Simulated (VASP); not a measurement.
Here is a VASP 6.6.1 calculation.

Contents of INCAR:

```
SYSTEM = TiB2
PREC     = Accurate       ! precision mode
ENCUT    = 500            ! plane-wave cutoff, eV
EDIFF    = 1E-6           ! SCF threshold, eV
ISMEAR   = 0              ! smearing method
SIGMA    = 0.1            ! smearing width, eV
LREAL    = .FALSE.        ! projectors in reciprocal space
LASPH    = .TRUE.         ! aspherical terms in the spheres
NELM     = 120            ! most SCF steps
ALGO     = Normal         ! electronic algorithm
ISIF     = 2              ! what is computed and relaxed
LWAVE    = .FALSE.        ! write WAVECAR
LCHARG   = .FALSE.        ! write CHGCAR
GGA      = PE             ! functional
NBANDS   = 27             ! bands
GGA_COMPAT= .FALSE.
```

The input KPOINTS:

```
Automatic mesh
0
G
  6 6 4
  0 0 0
```

File POSCAR:

```
TiB2
1.0
    3.1611400875      0.0000000000      0.0000000000
    0.0000000000      3.1611400875      0.0000000000
    0.0000000000      0.0000000000      6.3786487842
Ti B
2 4
Direct
    0.5000000000      0.5000000000      0.2500000000
    0.5000000000      0.5000000000      0.7500000000
    0.7458414843      0.0000000000      0.0000000000
    0.2541585157      0.0000000000      0.0000000000
    0.0000000000      0.2541585157      0.5000000000
    0.0000000000      0.7458414843      0.5000000000
```

Potentials or basis: VASP PAW PBE potentials, release 64 (Ti_sv, B).

Command:

```sh
$ cat potpaw_PBE.64/Ti_sv/POTCAR potpaw_PBE.64/B/POTCAR > POTCAR
$ mpirun -np 1 vasp_std > vasp.out
```

Question: Estimate the pressure.

Answer: 0.0 GPa.

Question: Predict the band gap on the k mesh.

Answer: Zero (bands 18 and 19 overlap by 1.76 eV).

Forces in eV/Å, atoms in the order of the input:
```
Ti   0.000  0.000  0.000
Ti   0.000  0.000  0.000
B    0.045  0.000  0.000
B   -0.045  0.000  0.000
B    0.000 -0.045  0.000
B    0.000  0.045  0.000
```

Run time: the PBE single point behind this (6 atoms in its input) took 41 s of wall time on one MPI rank of Intel Xeon 8481C. The host was shared, so the time is rough.
